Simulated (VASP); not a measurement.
# Ga2AsP (P-4m2) in VASP: further runs, part 2 of 2

VASP 6.6.1. Earlier steps stand in the parts before.

## Step 3: Single point, PBE

This run uses another cell than the first one, of 22.23 Å³/atom.

File INCAR:

```
PREC = Accurate
ENCUT = 520
EDIFF = 1E-7
ISMEAR = 0
SIGMA = 0.01
LREAL = F
LASPH = T
NELM = 80
ALGO = Normal
ISIF = 2
LWAVE = F
LCHARG = F
GGA = PE
NBANDS = 46
```

File KPOINTS:

```
regular mesh
0
Gamma
  6 6 2
```

File POSCAR:

```
Ga2AsP
1.0
    3.9790051883      0.0000000000      0.0000000000
    0.0000000000      3.9790051883      0.0000000000
    0.0000000000      0.0000000000     11.2318791121
P Ga As
2 4 2
Direct
    0.5000000000      0.0000000000      0.1203587626
    0.0000000000      0.5000000000      0.8796412374
    0.5000000000      0.5000000000      0.0000000000
    0.0000000000      0.0000000000      0.7593580544
    0.5000000000      0.5000000000      0.5000000000
    0.0000000000      0.0000000000      0.2406419456
    0.5000000000      0.0000000000      0.6296054517
    0.0000000000      0.5000000000      0.3703945483
```

Potentials or basis: VASP PAW PBE potentials, release 64 (P, Ga_d, As).

Run with:

```sh
$ cat potpaw_PBE.64/P/POTCAR potpaw_PBE.64/Ga_d/POTCAR potpaw_PBE.64/As/POTCAR > POTCAR
$ mpirun -np 1 vasp_std > vasp.out
```

OUTCAR:

```text
PREC = Accurate
   ENCUT = 520
   EDIFF = 1E-7
   ISMEAR = 0
   LREAL = F
   LASPH = T
   NELM = 80
   ISIF = 2
   GGA = PE

 ion  position               nearest neighbor table
   1  0.500  0.000  0.120-   6 2.40   6 2.40   3 2.41   3 2.41
   2  0.000  0.500  0.880-   4 2.40   4 2.40   3 2.41   3 2.41
   3  0.500  0.500  0.000-   1 2.41   2 2.41   1 2.41   2 2.41
   4  0.000  0.000  0.759-   2 2.40   2 2.40   7 2.47   7 2.47
   5  0.500  0.500  0.500-   7 2.47   8 2.47   7 2.47   8 2.47
   6  0.000  0.000  0.241-   1 2.40   1 2.40   8 2.47   8 2.47
   7  0.500  0.000  0.630-   5 2.47   5 2.47   4 2.47   4 2.47
   8  0.000  0.500  0.370-   5 2.47   5 2.47   6 2.47   6 2.47

  LATTYP: Found a simple tetragonal cell.
 ALAT       =     3.9790051883
 C/A-ratio  =     2.8227857418

  Lattice vectors:

 A1 = (   3.9790051883,   0.0000000000,   0.0000000000)
 A2 = (   0.0000000000,   3.9790051883,   0.0000000000)
 A3 = (   0.0000000000,   0.0000000000,  11.2318791121)

Analysis of symmetry for initial positions (statically):
=====================================================================
 Subroutine PRICEL returns:
 Original cell was already a primitive cell.

 Routine SETGRP: Setting up the symmetry group for a
 simple tetragonal supercell.

 Subroutine GETGRP returns: Found  8 space group operations
 (whereof  8 operations were pure point group operations)
 out of a pool of 16 trial point group operations.

The static configuration has the point symmetry D_2d.

Analysis of symmetry for dynamics (positions and initial velocities):
=====================================================================
 Subroutine PRICEL returns:
 Original cell was already a primitive cell.

 Routine SETGRP: Setting up the symmetry group for a
 simple tetragonal supercell.

 Subroutine GETGRP returns: Found  8 space group operations
 (whereof  8 operations were pure point group operations)
 out of a pool of 16 trial point group operations.

The dynamic configuration has the point symmetry D_2d.

 Subroutine INISYM returns: Found  8 space group operations
 (whereof  8 operations are pure point group operations),
 and found     1 'primitive' translations

----------------------------------------------------------------------------------------

                                     Primitive cell

  volume of cell :     177.8285

  direct lattice vectors                    reciprocal lattice vectors
     3.979005188  0.000000000  0.000000000     0.251319099  0.000000000  0.000000000
     0.000000000  3.979005188  0.000000000     0.000000000  0.251319099  0.000000000
     0.000000000  0.000000000 11.231879112     0.000000000  0.000000000  0.089032297

  length of vectors
     3.979005188  3.979005188 11.231879112     0.251319099  0.251319099  0.089032297

  position of ions in fractional coordinates (direct lattice)
     0.500000000  0.000000000  0.120358763
     0.000000000  0.500000000  0.879641237
     0.500000000  0.500000000  0.000000000
     0.000000000  0.000000000  0.759358054
     0.500000000  0.500000000  0.500000000
     0.000000000  0.000000000  0.240641946
[... 42 lines left out ...]
  0.000000  0.000000  0.000000      1.000000
  0.166667  0.000000  0.000000      4.000000
  0.333333  0.000000  0.000000      4.000000
  0.500000  0.000000  0.000000      2.000000
  0.166667  0.166667  0.000000      4.000000
  0.333333  0.166667  0.000000      8.000000
[... 12 lines left out ...]
  0.500000  0.333333  0.500000      4.000000
  0.500000  0.500000  0.500000      1.000000
   k-points           NKPTS =     20   k-points in BZ     NKDIM =     20   number of bands    NBANDS=     46
   number of dos      NEDOS =    301   number of ions     NIONS =      8
   total plane-waves  NPLWV =  75600
   dimension x,y,z NGX =    30 NGY =   30 NGZ =   84
   dimension x,y,z NGXF=    60 NGYF=   60 NGZF=  168
   ions per type =               2   4   2
   NGX,Y,Z   is equivalent  to a cutoff of  12.53, 12.53, 12.43 a.u.
   NGXF,Y,Z  is equivalent  to a cutoff of  25.07, 25.07, 24.87 a.u.
 SYSTEM =  unknown system
   PREC   = accura    normal or accurate (medium, high low for compatibility)
   ISTART =      0    job   : 0-new  1-cont  2-samecut
   ICHARG =      2    charge: 1-file 2-atom 10-const
   ISPIN  =      1    spin polarized calculation?
   LNONCOLLINEAR =      F non collinear calculations
   LSORBIT =      F    spin-orbit coupling
   LASPH  =      T    aspherical Exc in radial PAW
   ENCUT  =  520.0 eV  38.22 Ry    6.18 a.u.   7.40  7.40 20.88*2*pi/ulx,y,z
   NELM   =     80;   NELMIN=  2; NELMDL= -5     # of ELM steps
   EDIFF  = 0.1E-06   stopping-criterion for ELM
   LREAL  =      F    real-space projection
   EDIFFG = 0.1E-05   stopping-criterion for IOM
   NSW    =      0    number of steps for IOM
   IBRION =     -1    ionic relax: 0-MD 1-quasi-New 2-CG
   NFREE  =      0    steps in history (QN), initial steepest desc. (CG)
   ISIF   =      2    stress and relaxation
   ISYM   =      2    0-nonsym 1-usesym 2-fastsym
   POTIM  = 0.5000    time-step for ionic-motion
   TEBEG  =    0.0;   TEEND  =   0.0 temperature during run
   PSTRESS=    0.0 pullay stress
   NELECT =      72.0000    total number of electrons
   NUPDOWN=      -1.0000    fix difference up-down
   EMIN   =  10.00;   EMAX   =-10.00  energy-range for DOS
   EFERMI =   0.00;   METHOD = LEGACY
   ISMEAR =     0;   SIGMA  =   0.01  broadening in eV -4-tet -1-fermi 0-gaus
   EFERMI_NEDOS =   21; number of points for ismear=-14 and -15
   IALGO  =     38    algorithm
   IMIX   =      4    mixing-type and parameters
     AMIX     =   0.40;   BMIX     =  1.00
     AMIX_MAG =   1.60;   BMIX_MAG =  1.00
  volume/ion in A,a.u.               =      22.23       150.01
  Fermi-wavevector in a.u.,A,eV,Ry     =   1.211114  2.288674 19.957001  1.466798
  Thomas-Fermi vector in A             =   2.346640
   LORBIT       =      0    0 simple, 1 ext, 2 COOP (PROOUT), +10 PAW based schemes
   GGA     = PE    functional components
   LHFCALC =     F    Hartree Fock is set to
   AEXX    =    0.0000 exact exchange contribution
   IVDW    =     0    specifies the selected vdW correction
   LEPSILON=     F    determine dielectric tensor
   LRPA    =     F    only Hartree local field effects (RPA)
 non-spin polarized calculation
 Gauss-broadening in eV      SIGMA  =   0.01
  energy-cutoff  :      520.00
  volume of cell :      177.83
 maximum number of plane-waves:      4825
 NGX is ok and might be reduce to    30
   NGX = 15   NGY = 15   NGZ = 41

 number of electron      71.9999978 magnetization

 Free energy of the ion-electron system (eV)
  ---------------------------------------------------
  ext. energy  EPLUGINS =         0.00000000
  ---------------------------------------------------
  free energy    TOTEN  =       -34.70885303 eV

  energy without entropy =      -34.70885303  energy(sigma->0) =      -34.70885303

 E-fermi :   4.0094     XC(G=0):  -9.5375

 val. band max:        3.9533535078   @ k =   0.0000   0.0000   0.0000
 cond. band min:       4.7598965285   @ k =   0.0000   0.0000   0.0000
 fundamental gap:      0.8065430207
 Fermi energy:         4.0094353467

 k-point     1 :       0.0000    0.0000    0.0000
  band No.  band energies     occupation
      1     -10.8255      2.00000
      2     -10.7704      2.00000
      3     -10.7656      2.00000
      4     -10.7390      2.00000
      5     -10.7390      2.00000
      6     -10.7057      2.00000
[... 969 lines left out ...]
     45      11.9380      0.00000
     46      11.9549      0.00000

------------------------ aborting loop because EDIFF is reached ----------------------------------------

  FORCE on cell =-STRESS in cart. coord.  units (eV):
  Direction    XX          YY          ZZ          XY          YZ          ZX
  --------------------------------------------------------------------------------------
  -------------------------------------------------------------------------------------
  Total        0.1080946      0.1080946      0.1085495      0.0000000     -0.0000000     -0.0000000
  in kB        0.9738976      0.9738976      0.9779955      0.0000000     -0.0000000     -0.0000000
  external PRESSURE =       0.9752635 kB  Pullay stress =       0.0000000 kB

 VOLUME and BASIS-vectors are now :
 -----------------------------------------------------------------------------
  energy-cutoff  :      520.00
  volume of cell :      177.83
      direct lattice vectors                 reciprocal lattice vectors
     3.979005188  0.000000000  0.000000000     0.251319099  0.000000000  0.000000000
     0.000000000  3.979005188  0.000000000     0.000000000  0.251319099  0.000000000
     0.000000000  0.000000000 11.231879112     0.000000000  0.000000000  0.089032297

 POSITION                                       TOTAL-FORCE (eV/Angst)
 -----------------------------------------------------------------------------------
      1.98950      0.00000      1.35186         0.000000      0.000000     -0.000968
      0.00000      1.98950      9.88002         0.000000      0.000000      0.000968
      1.98950      1.98950      0.00000         0.000000     -0.000000     -0.000000
      0.00000      0.00000      8.52902        -0.000000      0.000000      0.014457
      1.98950      1.98950      5.61594         0.000000      0.000000     -0.000000
      0.00000      0.00000      2.70286         0.000000      0.000000     -0.014457
      1.98950      0.00000      7.07165         0.000000      0.000000      0.001148
      0.00000      1.98950      4.16023         0.000000      0.000000     -0.001148
 -----------------------------------------------------------------------------------
    total drift:                                0.000000      0.000000      0.000000

  FREE ENERGIE OF THE ION-ELECTRON SYSTEM (eV)
  ---------------------------------------------------
  free  energy   TOTEN  =       -34.7088530331 eV

  energy  without entropy=      -34.7088530331  energy(sigma->0) =      -34.70885303
```

Wall time 1.8 min (1 thread of Intel Xeon 6975P-C (Granite Rapids), shared host); peak memory 0.34 GiB.

What came out:

```yaml
Free_energy: -34.7089 eV
Pressure: 0.1 GPa
Largest_force: 0.014 eV/Å
Band_gap_on_the_k_mesh: 0.81 eV
```

Forces on the atoms (eV/Å):
```
P    0.000  0.000 -0.001
P    0.000  0.000  0.001
Ga   0.000  0.000  0.000
Ga   0.000  0.000  0.014
Ga   0.000  0.000  0.000
Ga   0.000  0.000 -0.014
As   0.000  0.000  0.001
As   0.000  0.000 -0.001
```

A k mesh can miss the band edges.

## Step 4: Single point, PBE (22.90 Å³/atom)

This run uses another cell than the first one, of 22.90 Å³/atom.

File INCAR:

```
SYSTEM = Ga2AsP
PREC     = Accurate       ! precision mode
ENCUT    = 520            ! plane-wave cutoff, eV
EDIFF    = 1E-7           ! SCF threshold, eV
ISMEAR   = 0              ! smearing method
SIGMA    = 0.01           ! smearing width, eV
LREAL    = .FALSE.        ! projectors in reciprocal space
LASPH    = .TRUE.         ! aspherical terms in the spheres
NELM     = 60             ! most SCF steps
ALGO     = Normal         ! electronic algorithm
ISIF     = 2              ! what is computed and relaxed
LWAVE    = .FALSE.        ! write WAVECAR
LCHARG   = .TRUE.         ! write CHGCAR
GGA      = PE             ! functional
LELF     = .TRUE.         ! ELF
LVHAR    = .TRUE.       
NBANDS   = 46             ! bands
```

File KPOINTS:

```
regular mesh
0
G
  6 6 2
  0 0 0
```

Changes to POSCAR since step 3:

```diff
@@ -2,5 +2,5 @@
 1.0
-    3.9790051883      0.0000000000      0.0000000000
-    0.0000000000      3.9790051883      0.0000000000
-    0.0000000000      0.0000000000     11.2318791121
+    4.0184038416      0.0000000000      0.0000000000
+    0.0000000000      4.0184038416      0.0000000000
+    0.0000000000      0.0000000000     11.3430930688
 P Ga As
```

Run with:

```sh
$ cat potpaw_PBE.64/P/POTCAR potpaw_PBE.64/Ga_d/POTCAR potpaw_PBE.64/As/POTCAR > POTCAR
$ mpirun -np 1 vasp_std > vasp.out
```

It took 1.7 min on 1 thread of Intel Xeon 6975P-C (Granite Rapids), shared host; peak memory 0.33 GiB.

The run converged. Its results:

| Property | Result |
| --- | --- |
| Free energy | -34.6799 eV |
| Pressure | -1.8 GPa |
| Largest force | 0.005 eV/Å |
| Band gap on the k mesh | 0.58 eV |

Forces in eV/Å, atoms in the order of the input:
```
P    0.000  0.000 -0.005
P    0.000  0.000  0.005
Ga   0.000  0.000  0.000
Ga   0.000  0.000  0.005
Ga   0.000  0.000  0.000
Ga   0.000  0.000 -0.005
As   0.000  0.000  0.004
As   0.000  0.000 -0.004
```

Levels at points of the mesh, in eV from the valence-band top:
| k point | band 34 | band 35 | band 36 | band 37 | band 38 | band 39 |
| --- | --- | --- | --- | --- | --- | --- |
| (0.00, 0.00, 0.00) | -0.05 | 0.00 | 0.00 | 0.58 | 1.55 | 1.61 |
| (0.50, 0.00, 0.00) | -1.07 | -0.82 | -0.81 | 1.08 | 1.08 | 2.72 |
| (0.50, 0.50, 0.00) | -2.48 | -2.48 | -2.48 | 1.64 | 1.64 | 1.74 |
| (0.00, 0.00, 0.50) | -0.78 | -0.43 | -0.43 | 1.44 | 1.61 | 2.08 |
| (0.50, 0.00, 0.50) | -1.41 | -0.83 | -0.82 | 2.01 | 2.01 | 2.18 |
| (0.50, 0.50, 0.50) | -2.83 | -2.73 | -2.73 | 2.53 | 2.53 | 2.75 |

## Step 5: Overview

| cell | gap on the mesh (eV) | pressure (GPa) | largest force (eV/Å) |
| --- | --- | --- | --- |
| a = 3.939, b = 3.939, c = 11.118 Å, 8 atoms | 1.04 | 2.3 | 0.03 |
| a = 3.979, b = 3.979, c = 11.232 Å, 8 atoms | 0.81 | 0.1 | 0.01 |
| a = 4.018, b = 4.018, c = 11.343 Å, 8 atoms | 0.58 | -1.8 | - |

Alike in all rows: task single point; level PBE; potentials or basis VASP PAW PBE potentials, release 64 (P, Ga_d, As); no spin polarisation; k mesh 6 × 6 × 2; cutoff (eV) 520; smearing gaussian 0.01 eV.

Absolute energies hang on the potentials; compare differences alone.
